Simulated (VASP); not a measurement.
# EuFe (Pm-3m) in VASP: single point with PBE

Aim: the single point of EuFe with PBE.

All numbers are computed with VASP 6.6.1; they aren't measurements. Logs are shortened: lines on timing, memory, paths and dates and some standing lists are left out, and cuts for length are marked.

**1. The cell of the first run**

It takes space group Pm-3m (No. 221, cubic). Conventional cell: a = 3.550 Å, b = 3.550 Å, c = 3.550 Å, α = 90.00°, β = 90.00°, γ = 90.00°. Within 4.0 Å of Eu (site symmetry m-3m) lie 8 Fe at 3.07 Å and 6 Eu at 3.55 Å. Fe (site symmetry m-3m) has 8 Eu at 3.07 Å and 6 Fe at 3.55 Å within 4.0 Å.

**2. Single point, PBE, collinear spin, ferromagnetic start**

Input file INCAR:

```
  ALGO = Normal
  EDIFF = 1E-6
  ENCUT = 600
  GGA = PE
  GGA_COMPAT = F
  ISIF = 2
  ISMEAR = -1
  ISPIN = 2
  LASPH = T
  LCHARG = T
  LELF = T
  LMAXMIX = 6
  LORBIT = 11
  LREAL = F
  LVHAR = T
  LWAVE = F
  MAGMOM = 1 0.5
  NBANDS = 24
  NELM = 200
  PREC = Accurate
  SIGMA = 0.05
```

Input file KPOINTS:

```
k-points
0
Gamma
  4 4 4
```

Input file POSCAR:

```
EuFe
1.0
    3.5500000000      0.0000000000      0.0000000000
    0.0000000000      3.5500000000      0.0000000000
    0.0000000000      0.0000000000      3.5500000000
Eu Fe
1 1
Direct
    0.0000000000      0.0000000000      0.0000000000
    0.5000000000      0.5000000000      0.5000000000
```

Potentials or basis: VASP PAW PBE potentials, release 64 (Eu, Fe).

The run is started by

```sh
cat potpaw_PBE.64/Eu/POTCAR potpaw_PBE.64/Fe/POTCAR > POTCAR
mpirun -np 1 vasp_std > vasp.out
```

OUTCAR:

```text
EDIFF = 1E-6
   ENCUT = 600
   GGA = PE
   ISIF = 2
   ISMEAR = -1
   ISPIN = 2
   LASPH = T
   LORBIT = 11
   LREAL = F
   NELM = 200
   PREC = Accurate

 ion  position               nearest neighbor table
   1  0.000  0.000  0.000-   2 3.07   2 3.07   2 3.07   2 3.07   2 3.07   2 3.07   2 3.07   2 3.07

   2  0.500  0.500  0.500-   1 3.07   1 3.07   1 3.07   1 3.07   1 3.07   1 3.07   1 3.07   1 3.07

  LATTYP: Found a simple cubic cell.
 ALAT       =     3.5500000000

  Lattice vectors:

 A1 = (   3.5500000000,   0.0000000000,   0.0000000000)
 A2 = (   0.0000000000,   3.5500000000,   0.0000000000)
 A3 = (   0.0000000000,   0.0000000000,   3.5500000000)

Analysis of symmetry for initial positions (statically):
=====================================================================
 Subroutine PRICEL returns:
 Original cell was already a primitive cell.

 Routine SETGRP: Setting up the symmetry group for a
 simple cubic supercell.

 Subroutine GETGRP returns: Found 48 space group operations
 (whereof 48 operations were pure point group operations)
 out of a pool of 48 trial point group operations.

The static configuration has the point symmetry O_h .

Analysis of symmetry for dynamics (positions and initial velocities):
=====================================================================
 Subroutine PRICEL returns:
 Original cell was already a primitive cell.

 Routine SETGRP: Setting up the symmetry group for a
 simple cubic supercell.

 Subroutine GETGRP returns: Found 48 space group operations
 (whereof 48 operations were pure point group operations)
 out of a pool of 48 trial point group operations.

The dynamic configuration has the point symmetry O_h .

Analysis of structural, dynamic, and magnetic symmetry:
=====================================================================
 Subroutine PRICEL returns:
 Original cell was already a primitive cell.

 Routine SETGRP: Setting up the symmetry group for a
 simple cubic supercell.

 Subroutine GETGRP returns: Found 48 space group operations
 (whereof 48 operations were pure point group operations)
 out of a pool of 48 trial point group operations.

The overall configuration has the point symmetry O_h .

 Subroutine INISYM returns: Found 48 space group operations
 (whereof 48 operations are pure point group operations),
 and found     1 'primitive' translations

----------------------------------------------------------------------------------------

                                     Primitive cell

  volume of cell :      44.7389

  direct lattice vectors                    reciprocal lattice vectors
     3.550000000  0.000000000  0.000000000     0.281690141  0.000000000  0.000000000
     0.000000000  3.550000000  0.000000000     0.000000000  0.281690141  0.000000000
     0.000000000  0.000000000  3.550000000     0.000000000  0.000000000  0.281690141

  length of vectors
     3.550000000  3.550000000  3.550000000     0.281690141  0.281690141  0.281690141

  position of ions in fractional coordinates (direct lattice)
     0.000000000  0.000000000  0.000000000
     0.500000000  0.500000000  0.500000000

  ion indices of the primitive-cell ions
   primitive index   ion index
                 1           1
                 2           2

----------------------------------------------------------------------------------------

 KPOINTS: k-points

Automatic generation of k-mesh.
 Grid dimensions read from file:
 generate k-points for:    4    4    4

 Generating k-lattice:

  Cartesian coordinates                     Fractional coordinates (reciprocal lattice)
     0.070422535  0.000000000  0.000000000     0.250000000  0.000000000  0.000000000
     0.000000000  0.070422535  0.000000000     0.000000000  0.250000000  0.000000000
     0.000000000  0.000000000  0.070422535     0.000000000  0.000000000  0.250000000

  Length of vectors
     0.070422535  0.070422535  0.070422535

  Shift w.r.t. Gamma in fractional coordinates (k-lattice)
     0.000000000  0.000000000  0.000000000

 Subroutine IBZKPT returns following result:
 ===========================================

 Found     10 irreducible k-points:

 Following reciprocal coordinates:
            Coordinates               Weight
  0.000000  0.000000  0.000000      1.000000
  0.250000  0.000000  0.000000      6.000000
  0.500000  0.000000  0.000000      3.000000
  0.250000  0.250000  0.000000     12.000000
  0.500000  0.250000  0.000000     12.000000
  0.500000  0.500000  0.000000      3.000000
  0.250000  0.250000  0.250000      8.000000
  0.500000  0.250000  0.250000     12.000000
  0.500000  0.500000  0.250000      6.000000
  0.500000  0.500000  0.500000      1.000000
   k-points           NKPTS =     10   k-points in BZ     NKDIM =     10   number of bands    NBANDS=     24
   number of dos      NEDOS =    301   number of ions     NIONS =      2
   total plane-waves  NPLWV =  21952
   dimension x,y,z NGX =    28 NGY =   28 NGZ =   28
   dimension x,y,z NGXF=    56 NGYF=   56 NGZF=   56
   ions per type =               1   1
   NGX,Y,Z   is equivalent  to a cutoff of  13.11, 13.11, 13.11 a.u.
   NGXF,Y,Z  is equivalent  to a cutoff of  26.22, 26.22, 26.22 a.u.
 SYSTEM =  unknown system
   PREC   = accura    normal or accurate (medium, high low for compatibility)
   ISTART =      0    job   : 0-new  1-cont  2-samecut
   ICHARG =      2    charge: 1-file 2-atom 10-const
   ISPIN  =      2    spin polarized calculation?
   LNONCOLLINEAR =      F non collinear calculations
   LSORBIT =      F    spin-orbit coupling
   LASPH  =      T    aspherical Exc in radial PAW
   ENCUT  =  600.0 eV  44.10 Ry    6.64 a.u.   7.09  7.09  7.09*2*pi/ulx,y,z
   NELM   =    200;   NELMIN=  2; NELMDL= -5     # of ELM steps
   EDIFF  = 0.1E-05   stopping-criterion for ELM
   LREAL  =      F    real-space projection
   EDIFFG = 0.1E-04   stopping-criterion for IOM
   NSW    =      0    number of steps for IOM
   IBRION =     -1    ionic relax: 0-MD 1-quasi-New 2-CG
   NFREE  =      0    steps in history (QN), initial steepest desc. (CG)
   ISIF   =      2    stress and relaxation
   ISYM   =      2    0-nonsym 1-usesym 2-fastsym
   POTIM  = 0.5000    time-step for ionic-motion
   TEBEG  =    0.0;   TEEND  =   0.0 temperature during run
   PSTRESS=    0.0 pullay stress
   NELECT =      25.0000    total number of electrons
   NUPDOWN=      -1.0000    fix difference up-down
   EMIN   =  10.00;   EMAX   =-10.00  energy-range for DOS
   EFERMI =   0.00;   METHOD = LEGACY
   ISMEAR =    -1;   SIGMA  =   0.05  broadening in eV -4-tet -1-fermi 0-gaus
   EFERMI_NEDOS =   21; number of points for ismear=-14 and -15
   IALGO  =     38    algorithm
   IMIX   =      4    mixing-type and parameters
     AMIX     =   0.40;   BMIX     =  1.00
     AMIX_MAG =   1.60;   BMIX_MAG =  1.00
  volume/ion in A,a.u.               =      22.37       150.96
  Fermi-wavevector in a.u.,A,eV,Ry     =   1.348424  2.548152 24.738757  1.818247
  Thomas-Fermi vector in A             =   2.476094
   LORBIT       =     11    0 simple, 1 ext, 2 COOP (PROOUT), +10 PAW based schemes
   GGA     = PE    functional components
   LHFCALC =     F    Hartree Fock is set to
   AEXX    =    0.0000 exact exchange contribution
   IVDW    =     0    specifies the selected vdW correction
   LEPSILON=     F    determine dielectric tensor
   LRPA    =     F    only Hartree local field effects (RPA)
 spin polarized calculation
  energy-cutoff  :      600.00
  volume of cell :       44.74
 maximum number of plane-waves:      1510
   NGX = 15   NGY = 15   NGZ = 15

 number of electron      25.0000001 magnetization      10.0493941

 number of electron      25.0000000 magnetization       9.3363634

 Free energy of the ion-electron system (eV)
  ---------------------------------------------------
  ext. energy  EPLUGINS =         0.00000000
  ---------------------------------------------------
  free energy    TOTEN  =       -18.43661613 eV

  energy without entropy =      -18.36484107  energy(sigma->0) =      -18.40072860

 E-fermi :   3.4977     XC(G=0): -10.7959

 val. band max:        3.4938610042   @ k =   0.5000   0.2500   0.2500
 cond. band min:       3.5153785040   @ k =   0.2500   0.2500   0.0000
 fundamental gap:      0.0215174998
 Fermi energy:         3.4977246837

 spin component 1

 k-point     1 :       0.0000    0.0000    0.0000
  band No.  band energies     occupation
      1     -37.5689      1.00000
      2     -16.0301      1.00000
      3     -16.0301      1.00000
      4     -16.0301      1.00000
      5      -2.1511      1.00000
      6       0.4250      1.00000
[... 16 lines left out ...]
     23      10.4220      0.00000
     24      10.4220      0.00000
[... 219 lines left out ...]
      1     -37.4603      1.00000
      2     -16.4653      1.00000
      3     -16.4653      1.00000
      4     -16.4653      1.00000
      5       1.1151      1.00000
      6       1.1151      1.00000
[... 16 lines left out ...]
     23      11.3549      0.00000
     24      11.3549      0.00000
 Fermi energy:         3.4977246837

 spin component 2

 k-point     1 :       0.0000    0.0000    0.0000
  band No.  band energies     occupation
      1     -34.6304      1.00000
      2     -13.9197      1.00000
      3     -13.9197      1.00000
      4     -13.9197      1.00000
      5      -1.6106      1.00000
      6       1.9559      1.00000
[... 16 lines left out ...]
     23      11.5848      0.00000
     24      11.5848      0.00000
[... 220 lines left out ...]
      2     -14.4554      1.00000
      3     -14.4554      1.00000
      4     -14.4554      1.00000
      5       2.7986      1.00000
      6       2.7986      1.00000
[... 16 lines left out ...]
     23      12.4399      0.00000
     24      12.5071      0.00000

------------------------ aborting loop because EDIFF is reached ----------------------------------------

  FORCE on cell =-STRESS in cart. coord.  units (eV):
  Direction    XX          YY          ZZ          XY          YZ          ZX
  --------------------------------------------------------------------------------------
  -------------------------------------------------------------------------------------
  Total        0.3118664      0.3118664      0.3118664      0.0000000      0.0000000     -0.0000000
  in kB       11.1684823     11.1684823     11.1684823      0.0000000      0.0000000     -0.0000000
  external PRESSURE =      11.1684823 kB  Pullay stress =       0.0000000 kB

 VOLUME and BASIS-vectors are now :
 -----------------------------------------------------------------------------
  energy-cutoff  :      600.00
  volume of cell :       44.74
      direct lattice vectors                 reciprocal lattice vectors
     3.550000000  0.000000000  0.000000000     0.281690141  0.000000000  0.000000000
     0.000000000  3.550000000  0.000000000     0.000000000  0.281690141  0.000000000
     0.000000000  0.000000000  3.550000000     0.000000000  0.000000000  0.281690141

 POSITION                                       TOTAL-FORCE (eV/Angst)
 -----------------------------------------------------------------------------------
      0.00000      0.00000      0.00000         0.000000      0.000000      0.000000
      1.77500      1.77500      1.77500         0.000000      0.000000      0.000000
 -----------------------------------------------------------------------------------
    total drift:                                0.000000      0.000000      0.000000

  FREE ENERGIE OF THE ION-ELECTRON SYSTEM (eV)
  ---------------------------------------------------
  free  energy   TOTEN  =       -18.4366161310 eV

  energy  without entropy=      -18.3648410733  energy(sigma->0) =      -18.40072860

 total charge

# of ion       s       p       d       f       tot
--------------------------------------------------
    1        2.082   5.708   0.479   6.495  14.764
    2        0.491   0.219   6.160   0.000   6.870
--------------------------------------------------
tot          2.573   5.927   6.639   6.495  21.634

 magnetization (x)

# of ion       s       p       d       f       tot
--------------------------------------------------
    1       -0.009  -0.086   0.003   6.453   6.360
    2        0.047   0.031   2.607   0.000   2.686
--------------------------------------------------
tot          0.038  -0.055   2.610   6.453   9.046
```

It took 3.3 min on 1 thread of Intel Xeon 8259CL, shared host; peak memory 0.2 GiB.

Results:

```
Free energy                                           : -18.4366 eV
Pressure                                              : 1.1 GPa
Net moment                                            : 9.34 μB per cell
Site moments                                          : Eu +6.36; Fe +2.69 μB
Valence electrons inside the program's atomic spheres : Eu 14.76; Fe 6.87
```

Caveat: the k points lie up to 0.44 Å⁻¹ apart; spin-orbit coupling is left out, which moves the levels of the heavy elements; semilocal functionals describe open f shells poorly, which spoils levels, moments and volumes. The state reached can hang on the start; a lower one may exist.
